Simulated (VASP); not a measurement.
# Al7N (Pm-3m) in VASP: single point with PBE

Aim: the single point of Al7N with PBE.

Everything below comes from runs of VASP 6.6.1. Logs are shortened: lines on timing, memory, paths and dates and some standing lists are left out, and cuts for length are marked.

### Step 1. The cell of the first run

The structure is cubic, space group Pm-3m (No. 221). The conventional cell has a = 5.200 Å, b = 5.200 Å, c = 5.200 Å, α = 90.00°, β = 90.00°, γ = 90.00°. Within 3.4 Å of Al (site symmetry 4/mmm) lie 4 Al at 2.60 Å and 2 N at 2.60 Å. Al (site symmetry m-3m) has 6 Al at 2.60 Å within 3.4 Å. Al (site symmetry 4/mmm) has 6 Al at 2.60 Å within 3.4 Å. Within 3.4 Å of N (site symmetry m-3m) lie 6 Al at 2.60 Å.

The cell was generated, and may not be a known phase.

### Step 2. Single point, PBE

Contents of INCAR:

```
PREC     = Accurate       # precision mode
ENCUT    = 600            # plane-wave cutoff, eV
EDIFF    = 1E-6           # SCF threshold, eV
ISMEAR   = 0              # smearing method
SIGMA    = 0.2            # smearing width, eV
LREAL    = F              # projectors in reciprocal space
LASPH    = T              # aspherical terms in the spheres
NELM     = 120            # most SCF steps
ALGO     = Normal         # electronic algorithm
ISIF     = 2              # what is computed and relaxed
LWAVE    = F              # write WAVECAR
LCHARG   = F              # write CHGCAR
GGA      = PE             # functional
NBANDS   = 23             # bands
GGA_COMPAT= F
```

Contents of KPOINTS:

```
Automatic mesh
0
Gamma
  3 3 3
```

Contents of POSCAR:

```
Al7N
1.0
    5.1995562784      0.0000000000      0.0000000000
    0.0000000000      5.1995562784      0.0000000000
    0.0000000000      0.0000000000      5.1995562784
Al N
7 1
Direct
    0.0000000000      0.5000000000      0.5000000000
    0.5000000000      0.0000000000      0.5000000000
    0.5000000000      0.5000000000      0.0000000000
    0.0000000000      0.0000000000      0.0000000000
    0.5000000000      0.0000000000      0.0000000000
    0.0000000000      0.5000000000      0.0000000000
    0.0000000000      0.0000000000      0.5000000000
    0.5000000000      0.5000000000      0.5000000000
```

Potentials or basis: VASP PAW PBE potentials, release 64 (Al, N).

Command:

```bash
$ cat potpaw_PBE.64/Al/POTCAR potpaw_PBE.64/N/POTCAR > POTCAR
$ mpirun -np 1 vasp_std > vasp.out
```

OUTCAR:

```text
PREC = Accurate
   ENCUT = 600
   EDIFF = 1E-6
   ISMEAR = 0
   LREAL = F
   LASPH = T
   NELM = 120
   ISIF = 2
   GGA = PE

 ion  position               nearest neighbor table
   1  0.000  0.500  0.500-   6 2.60   7 2.60   6 2.60   7 2.60
   2  0.500  0.000  0.500-   5 2.60   7 2.60   5 2.60   7 2.60
   3  0.500  0.500  0.000-   5 2.60   6 2.60   5 2.60   6 2.60
   4  0.000  0.000  0.000-   5 2.60   6 2.60   7 2.60   7 2.60   6 2.60   5 2.60
   5  0.500  0.000  0.000-   2 2.60   3 2.60   4 2.60   2 2.60   3 2.60   4 2.60
   6  0.000  0.500  0.000-   1 2.60   3 2.60   4 2.60   1 2.60   4 2.60   3 2.60
   7  0.000  0.000  0.500-   1 2.60   2 2.60   4 2.60   4 2.60   1 2.60   2 2.60
   8  0.500  0.500  0.500-

  LATTYP: Found a simple cubic cell.
 ALAT       =     5.1995562784

  Lattice vectors:

 A1 = (   5.1995562784,   0.0000000000,   0.0000000000)
 A2 = (   0.0000000000,   5.1995562784,   0.0000000000)
 A3 = (   0.0000000000,   0.0000000000,   5.1995562784)

Analysis of symmetry for initial positions (statically):
=====================================================================
 Subroutine PRICEL returns:
 Original cell was already a primitive cell.

 Routine SETGRP: Setting up the symmetry group for a
 simple cubic supercell.

 Subroutine GETGRP returns: Found 48 space group operations
 (whereof 48 operations were pure point group operations)
 out of a pool of 48 trial point group operations.

The static configuration has the point symmetry O_h .

Analysis of symmetry for dynamics (positions and initial velocities):
=====================================================================
 Subroutine PRICEL returns:
 Original cell was already a primitive cell.

 Routine SETGRP: Setting up the symmetry group for a
 simple cubic supercell.

 Subroutine GETGRP returns: Found 48 space group operations
 (whereof 48 operations were pure point group operations)
 out of a pool of 48 trial point group operations.

The dynamic configuration has the point symmetry O_h .

 Subroutine INISYM returns: Found 48 space group operations
 (whereof 48 operations are pure point group operations),
 and found     1 'primitive' translations

----------------------------------------------------------------------------------------

                                     Primitive cell

  volume of cell :     140.5720

  direct lattice vectors                    reciprocal lattice vectors
     5.199556278  0.000000000  0.000000000     0.192324104  0.000000000  0.000000000
     0.000000000  5.199556278  0.000000000     0.000000000  0.192324104  0.000000000
     0.000000000  0.000000000  5.199556278     0.000000000  0.000000000  0.192324104

  length of vectors
     5.199556278  5.199556278  5.199556278     0.192324104  0.192324104  0.192324104

  position of ions in fractional coordinates (direct lattice)
     0.000000000  0.500000000  0.500000000
     0.500000000  0.000000000  0.500000000
     0.500000000  0.500000000  0.000000000
     0.000000000  0.000000000  0.000000000
     0.500000000  0.000000000  0.000000000
     0.000000000  0.500000000  0.000000000
     0.000000000  0.000000000  0.500000000
     0.500000000  0.500000000  0.500000000

  ion indices of the primitive-cell ions
   primitive index   ion index
                 1           1
                 2           2
                 3           3
                 4           4
                 5           5
                 6           6
                 7           7
                 8           8

----------------------------------------------------------------------------------------

 KPOINTS: Automatic mesh

Automatic generation of k-mesh.
 Grid dimensions read from file:
 generate k-points for:    3    3    3

 Generating k-lattice:

  Cartesian coordinates                     Fractional coordinates (reciprocal lattice)
     0.064108035  0.000000000  0.000000000     0.333333333  0.000000000  0.000000000
     0.000000000  0.064108035  0.000000000     0.000000000  0.333333333  0.000000000
     0.000000000  0.000000000  0.064108035     0.000000000  0.000000000  0.333333333

  Length of vectors
     0.064108035  0.064108035  0.064108035

  Shift w.r.t. Gamma in fractional coordinates (k-lattice)
     0.000000000  0.000000000  0.000000000

 Subroutine IBZKPT returns following result:
 ===========================================

 Found      4 irreducible k-points:

 Following reciprocal coordinates:
            Coordinates               Weight
  0.000000  0.000000  0.000000      1.000000
  0.333333  0.000000  0.000000      6.000000
  0.333333  0.333333  0.000000     12.000000
  0.333333  0.333333  0.333333      8.000000
   k-points           NKPTS =      4   k-points in BZ     NKDIM =      4   number of bands    NBANDS=     23
   number of dos      NEDOS =    301   number of ions     NIONS =      8
   total plane-waves  NPLWV =  74088
   dimension x,y,z NGX =    42 NGY =   42 NGZ =   42
   dimension x,y,z NGXF=    84 NGYF=   84 NGZF=   84
   ions per type =               7   1
   NGX,Y,Z   is equivalent  to a cutoff of  13.43, 13.43, 13.43 a.u.
   NGXF,Y,Z  is equivalent  to a cutoff of  26.86, 26.86, 26.86 a.u.
 SYSTEM =  unknown system
   PREC   = accura    normal or accurate (medium, high low for compatibility)
   ISTART =      0    job   : 0-new  1-cont  2-samecut
   ICHARG =      2    charge: 1-file 2-atom 10-const
   ISPIN  =      1    spin polarized calculation?
   LNONCOLLINEAR =      F non collinear calculations
   LSORBIT =      F    spin-orbit coupling
   LASPH  =      T    aspherical Exc in radial PAW
   ENCUT  =  600.0 eV  44.10 Ry    6.64 a.u.  10.38 10.38 10.38*2*pi/ulx,y,z
   NELM   =    120;   NELMIN=  2; NELMDL= -5     # of ELM steps
   EDIFF  = 0.1E-05   stopping-criterion for ELM
   LREAL  =      F    real-space projection
   EDIFFG = 0.1E-04   stopping-criterion for IOM
   NSW    =      0    number of steps for IOM
   IBRION =     -1    ionic relax: 0-MD 1-quasi-New 2-CG
   NFREE  =      0    steps in history (QN), initial steepest desc. (CG)
   ISIF   =      2    stress and relaxation
   ISYM   =      2    0-nonsym 1-usesym 2-fastsym
   POTIM  = 0.5000    time-step for ionic-motion
   TEBEG  =    0.0;   TEEND  =   0.0 temperature during run
   PSTRESS=    0.0 pullay stress
   NELECT =      26.0000    total number of electrons
   NUPDOWN=      -1.0000    fix difference up-down
   EMIN   =  10.00;   EMAX   =-10.00  energy-range for DOS
   EFERMI =   0.00;   METHOD = LEGACY
   ISMEAR =     0;   SIGMA  =   0.20  broadening in eV -4-tet -1-fermi 0-gaus
   EFERMI_NEDOS =   21; number of points for ismear=-14 and -15
   IALGO  =     38    algorithm
   IMIX   =      4    mixing-type and parameters
     AMIX     =   0.40;   BMIX     =  1.00
     AMIX_MAG =   1.60;   BMIX_MAG =  1.00
  volume/ion in A,a.u.               =      17.57       118.58
  Fermi-wavevector in a.u.,A,eV,Ry     =   0.932752  1.762646 11.837434  0.870027
  Thomas-Fermi vector in A             =   2.059383
   LORBIT       =      0    0 simple, 1 ext, 2 COOP (PROOUT), +10 PAW based schemes
   GGA     = PE    functional components
   LHFCALC =     F    Hartree Fock is set to
   AEXX    =    0.0000 exact exchange contribution
   IVDW    =     0    specifies the selected vdW correction
   LEPSILON=     F    determine dielectric tensor
   LRPA    =     F    only Hartree local field effects (RPA)
 non-spin polarized calculation
 Gauss-broadening in eV      SIGMA  =   0.20
  energy-cutoff  :      600.00
  volume of cell :      140.57
 maximum number of plane-waves:      4701
 NGX is ok and might be reduce to    42

 number of electron      26.0000002 magnetization

 Free energy of the ion-electron system (eV)
  ---------------------------------------------------
  ext. energy  EPLUGINS =         0.00000000
  ---------------------------------------------------
  free energy    TOTEN  =       -29.50272354 eV

  energy without entropy =      -29.41873576  energy(sigma->0) =      -29.46072965

 E-fermi :   5.7541     XC(G=0):  -9.7466

 val. band max:        5.5138982060   @ k =   0.0000   0.0000   0.0000
 cond. band min:       5.7935289131   @ k =   0.3333   0.0000   0.0000
 fundamental gap:      0.2796307071
 Fermi energy:         5.7540709545

 k-point     1 :       0.0000    0.0000    0.0000
  band No.  band energies     occupation
      1      -6.4837      2.00000
      2      -3.2869      2.00000
      3       0.7859      2.00000
      4       0.7859      2.00000
      5       1.5212      2.00000
      6       1.5212      2.00000
[... 15 lines left out ...]
     22       8.4225      0.00000
     23      12.3870      0.00000

 k-point     2 :       0.3333    0.0000    0.0000
  band No.  band energies     occupation
      1      -6.3800      2.00000
      2      -3.0910      2.00000
      3      -1.0596      2.00000
      4       1.3646      2.00000
      5       2.0441      2.00000
      6       2.0441      2.00000
[... 15 lines left out ...]
     22      11.0264      0.00000
     23      11.0639      0.00000

 k-point     3 :       0.3333    0.3333    0.0000
  band No.  band energies     occupation
      1      -6.3039      2.00000
      2      -2.6709      2.00000
      3      -1.1764      2.00000
      4      -0.3905      2.00000
      5       1.2345      2.00000
      6       2.5138      2.00000
[... 15 lines left out ...]
     22      10.5603      0.00000
     23      11.7313      0.00000

 k-point     4 :       0.3333    0.3333    0.3333
  band No.  band energies     occupation
      1      -6.2448      2.00000
      2      -2.1827      2.00000
      3      -0.6058      2.00000
      4      -0.6058      2.00000
      5       0.1177      2.00000
      6       1.1599      2.00000
[... 15 lines left out ...]
     22      10.5231      0.00000
     23      11.5740      0.00000

------------------------ aborting loop because EDIFF is reached ----------------------------------------

  FORCE on cell =-STRESS in cart. coord.  units (eV):
  Direction    XX          YY          ZZ          XY          YZ          ZX
  --------------------------------------------------------------------------------------
  -------------------------------------------------------------------------------------
  Total        0.2027383      0.2027383      0.2027383      0.0000000      0.0000000      0.0000000
  in kB        2.3107217      2.3107217      2.3107217      0.0000000      0.0000000      0.0000000
  external PRESSURE =       2.3107217 kB  Pullay stress =       0.0000000 kB

 VOLUME and BASIS-vectors are now :
 -----------------------------------------------------------------------------
  energy-cutoff  :      600.00
  volume of cell :      140.57
      direct lattice vectors                 reciprocal lattice vectors
     5.199556278  0.000000000  0.000000000     0.192324104  0.000000000  0.000000000
     0.000000000  5.199556278  0.000000000     0.000000000  0.192324104  0.000000000
     0.000000000  0.000000000  5.199556278     0.000000000  0.000000000  0.192324104

 POSITION                                       TOTAL-FORCE (eV/Angst)
 -----------------------------------------------------------------------------------
      0.00000      2.59978      2.59978         0.000000      0.000000      0.000000
      2.59978      0.00000      2.59978         0.000000      0.000000      0.000000
      2.59978      2.59978      0.00000         0.000000      0.000000      0.000000
      0.00000      0.00000      0.00000         0.000000      0.000000      0.000000
      2.59978      0.00000      0.00000         0.000000      0.000000      0.000000
      0.00000      2.59978      0.00000         0.000000      0.000000      0.000000
      0.00000      0.00000      2.59978         0.000000      0.000000      0.000000
      2.59978      2.59978      2.59978         0.000000      0.000000      0.000000
 -----------------------------------------------------------------------------------
    total drift:                                0.000000     -0.000000     -0.000000

  FREE ENERGIE OF THE ION-ELECTRON SYSTEM (eV)
  ---------------------------------------------------
  free  energy   TOTEN  =       -29.5027235356 eV

  energy  without entropy=      -29.4187357622  energy(sigma->0) =      -29.46072965
```

Wall time 22 s (1 thread of Intel Xeon 8481C, shared host); peak memory 0.25 GiB.

What came out:

```yaml
Free_energy: -29.5027 eV
Pressure: 0.2 GPa
Band_gap_on_the_k_mesh: zero (bands 13 and 14 overlap by 0.75 eV)
```

Caveat: the k points lie up to 0.40 Å⁻¹ apart, too coarse for converged energies and pressures of a metal; semilocal functionals underestimate gaps, and a narrow one can read as zero.

The gap in the log of VASP goes by the Fermi energy; the results here count the filled bands.